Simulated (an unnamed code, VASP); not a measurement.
## Y4I in VASP and in the unnamed code

```
Y I
1.0
     5.66072    0.00000    0.00000
     0.00000    5.66072    0.00000
     0.00000    0.00000    5.66072
Y I
4 1
Direct
  0.00000 0.50000 0.50000
  0.50000 0.00000 0.50000
  0.50000 0.50000 0.00000
  0.00000 0.00000 0.00000
  0.50000 0.50000 0.50000
```

Alike in both runs: functional PBE; k mesh 4 × 4 × 4; occupations gaussian, width 0.1 eV; no spin polarisation.

The unnamed code relaxed the structure, and its values are those at the end. VASP's run is a single point on that final structure, the one shown.

```csv
,VASP,unnamed code
version,VASP 6.6.1,unnamed code
potentials or method,"VASP PAW PBE potentials, release 64 (Y_sv, I)","scalar-relativistic, plane waves, PAW"
plane-wave cutoff (eV),520,420
valence electrons in the cell,51,61
```

|  | VASP | unnamed code | unnamed code less VASP |
| --- | --- | --- | --- |
| gap on the k mesh at the Fermi level (eV) | none | none | - |
| pressure (GPa) | -0.1 | 0.0 | +0.05 |

A gap of «none» marks a metal or a gap that the smearing closes. VASP's potentials hold 51 valence electrons a cell and the unnamed code's 61, so a difference there can come from the potentials and not from the codes.

Neither program's run includes spin-orbit coupling.

Run times:

|  | VASP | unnamed code |
| --- | --- | --- |
| wall time | not given | 43 s |
| run on | 1 core | 1 thread |
| processor | AMD EPYC 7R43 (Zen 3) | Intel Xeon at 2.5 GHz (Skylake/Cascade Lake) |
| launch command | `mpirun -np 1 vasp_std > vasp.out` | `dft run input.yaml --threads 1 --pin off --max-ram 2560MiB --backend cpu --events-out ev --progress --plain --runs-dir out` |

Each run was timed once on a host shared with other jobs, which can slow it. The unnamed code's time covers its whole relaxation, of 5 steps. The unnamed code was a development build. These times show the scale of the cost.
